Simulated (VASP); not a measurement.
Na: relaxation of cell and atoms with PBE

The system is Na.

```
CELL_PARAMETERS angstrom
4.93578 0.00000 0.00000
-2.46789 4.27451 0.00000
0.00000 0.00000 7.00881
ATOMIC_POSITIONS crystal
Na 0.00000 0.00000 0.00000
Na 0.00000 0.00000 0.50000
Na 0.33333 0.66667 0.25000
Na 0.66667 0.33333 0.75000
```

This isn't the form of Na at room conditions, which is bcc.

| Property | Result |
| --- | --- |
| Program | VASP 6.6.1 |
| Task | relaxation of cell and atoms |
| Functional | PBE |
| Potentials or basis | VASP PAW PBE potentials, release 64 (Na_pv) |
| Cutoff | 600 eV |
| k mesh | 8 × 8 × 5 |
| Occupations | fermi-dirac, width 0.1 eV |
| Spin | no spin polarisation |
| Dipole correction | no |
| Further INCAR settings | ALGO = Normal; EDIFF = 1e-06; IBRION = 2; EDIFFG = -0.005; NSW = 60; ISIF = 3 |

```
Relaxed volume                        : 35.70 Å³/atom
Relaxed cell                          : a = 3.817 Å, b = 3.817 Å, c = 11.319 Å, α = 90.00°, β = 90.00°, γ = 120.00°
Space group after relaxing (to 0.1 Å) : P6_3/mmc (No. 194)
Pressure after relaxing               : 0.0 GPa
Band gap on the k mesh                : zero (bands 14 and 15 overlap by 3.04 eV)
```

Final structure:
```
Na
1.0
     3.81694    0.00000    0.00000
    -1.90847    3.30557    0.00000
     0.00000    0.00000   11.31936
Na
4
Direct
  0.00000 0.00000 0.00000
  0.00000 0.00000 0.50000
  0.33333 0.66667 0.25000
  0.66667 0.33333 0.75000
```

Levels at points of the mesh, in eV from the Fermi level:
| k point | band 10 | band 11 | band 12 | band 13 | band 14 | band 15 | band 16 | band 17 | band 18 |
| --- | --- | --- | --- | --- | --- | --- | --- | --- | --- |
| (0.00, 0.00, 0.00) | -24.85 | -24.85 | -24.84 | -3.33 | -2.12 | -2.12 | 1.08 | 1.63 | 6.80 |
| (0.50, 0.00, 0.00) | -24.86 | -24.85 | -24.85 | 0.09 | 0.14 | 1.04 | 1.11 | 1.45 | 1.51 |

It took 16 min on 1 thread of Intel(R) Xeon(R) Platinum 8488C (Sapphire Rapids) (shared host), peak memory 0.32 GiB.

Caveat: a cell axis changed by over 15 % at a fixed basis, so the end point is rough.
